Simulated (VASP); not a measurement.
Mg3ZnS4:

```
Mg Zn S
1.0
     5.32286    0.01012    0.03946
     0.01012    5.15138   -0.04295
     0.03946   -0.04295    5.19912
Mg Zn S
3 1 4
Direct
  0.98576 0.49918 0.49792
  0.50988 0.99357 0.49801
  0.48926 0.50823 0.01560
  0.99555 0.00344 0.98800
  0.49954 0.50750 0.48269
  0.49971 0.00031 0.00982
  0.99592 0.02204 0.51770
  0.99813 0.48829 0.99517
```

* Program: VASP 6.6.1
* Task: relaxation of cell and atoms
* Functional: PBEsol
* Potentials or basis: VASP PAW PBE potentials, release 64 (Mg, Zn, S)
* Cutoff: 600 eV
* k mesh: 4 × 4 × 4
* Occupations: fermi-dirac, width 0.05 eV
* Spin: no spin polarisation

At the start: pressure -2.6 GPa; volume 17.82 Å³/atom.

How do energy, volume and symmetry change on relaxing?

Over 19 steps the energy falls by 33.8 meV/atom and the volume is 16.99 Å³/atom (-4.6 %); space group P1 (No. 1, to 0.1 Å) before, Pm-3m (No. 221, to 0.1 Å).

Step by step:
| step | energy change (eV) | largest force (eV/Å) | pressure (GPa) | volume (Å³) |
| --- | --- | --- | --- | --- |
| 1 | 0.0000 | 0.8585 | -2.58 | 142.54 |
| 2 | -0.1830 | 0.5657 | 0.02 | 136.70 |
| 3 | -0.2094 | 0.4248 | 1.75 | 133.68 |
| 4 | -0.2553 | 0.1670 | 0.13 | 135.92 |
| 5 | -0.2569 | 0.1439 | -0.22 | 136.46 |
| 6 | -0.2622 | 0.1237 | -0.05 | 136.14 |
| 7 | -0.2651 | 0.1087 | 0.18 | 135.71 |
| 8 | -0.2672 | 0.0649 | -0.09 | 136.12 |
| 9 | -0.2678 | 0.0465 | -0.31 | 136.47 |
| 10 | -0.2691 | 0.0429 | -0.07 | 136.05 |
| 11 | -0.2692 | 0.0433 | 0.04 | 135.85 |
| 12 | -0.2695 | 0.0269 | 0.02 | 135.90 |
| 13 | -0.2697 | 0.0239 | -0.03 | 135.98 |
| 14 | -0.2699 | 0.0191 | 0.02 | 135.89 |
| 15 | -0.2700 | 0.0157 | 0.10 | 135.77 |
| 16 | -0.2701 | 0.0119 | 0.01 | 135.90 |
| 17 | -0.2701 | 0.0114 | -0.09 | 136.07 |
| 18 | -0.2701 | 0.0104 | -0.04 | 135.98 |
| 19 | -0.2702 | 0.0092 | -0.02 | 135.95 |

Final structure:
```xyz
8
Lattice="5.1425 0.0001 0.0005 0.0000 5.1414 -0.0007 0.0001 -0.0003 5.1420" Properties=species:S:1:pos:R:3 pbc="T T T"
Mg    5.1272    2.5860    2.5749
Mg    2.5539    0.0147    2.5753
Mg    2.5542    2.5855    0.0110
Zn    5.1264    0.0130    5.1273
S     2.5557    2.5849    2.5802
S     2.5526    0.0152    0.0055
S     5.1256    0.0144    2.5728
S     5.1248    2.5852    0.0057
```

Caveat: the PAW data sets were made with another functional, which shifts forces and pressure a little.

Cost: the PBEsol cell relaxation behind this (8 atoms in its input) took 43 min of wall time on one MPI rank of virtual AMD Turin. Command: `mpirun -np 1 vasp_std > vasp.out`. The host was shared with other jobs.
